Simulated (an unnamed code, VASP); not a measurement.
One calculation of MnSb, two programs

```xyz
2
Lattice="0.0000 3.1003 3.1003 3.1003 0.0000 3.1003 3.1003 3.1003 0.0000" Properties=species:S:1:pos:R:3 pbc="T T T"
Mn    0.0000    0.0000    0.0000
Sb    1.5501    1.5501    1.5501
```

Alike in both runs: task single point; functional r2SCAN; k mesh 10 × 10 × 10; occupations gaussian, width 0.05 eV; collinear spin.

|  | VASP | unnamed code |
| --- | --- | --- |
| version | VASP 6.6.1 | unnamed code |
| potentials or method | VASP PAW PBE potentials, release 64 (Mn_pv, Sb) | scalar-relativistic, plane waves, PAW |
| plane-wave cutoff (eV) | 520 | 500 |
| valence electrons in the cell | 18 | 30 |

The unnamed code gave:

* gap on the k mesh at the Fermi level (eV): none
* pressure (GPa): 0.0
* net moment per atom (μB): 2.00
* size of the moment on the site where the two differ most (μB): 0.24

Problem. What did VASP give for the same quantities?

Solution. gap on the k mesh at the Fermi level (eV): none; pressure (GPa): 0.1; net moment per atom (μB): 2.00; size of the moment on the site where the two differ most (μB): 0.28.

VASP's potentials were made for PBE, not for r2SCAN. Site moments also hang on the region over which each program counts them. A gap of «none» marks a metal or a gap that the smearing closes. VASP's potentials hold 18 valence electrons a cell and the unnamed code's 30, so a difference there can come from the potentials and not from the codes. The unnamed code's warnings: stability check not made.

Neither program's run includes spin-orbit coupling.

How long it took:

- unnamed code: 56 s of wall time on 2 threads of an Arm Neoverse V2, started by `dft run input.yaml --threads 2 --pin off --max-ram 2662MiB --backend cpu --events-out ev --progress --plain --runs-dir out`.

Each time is that of a single run on a shared host, so it is rough. A run may also have computed things that aren't shown. The unnamed code was a development build.
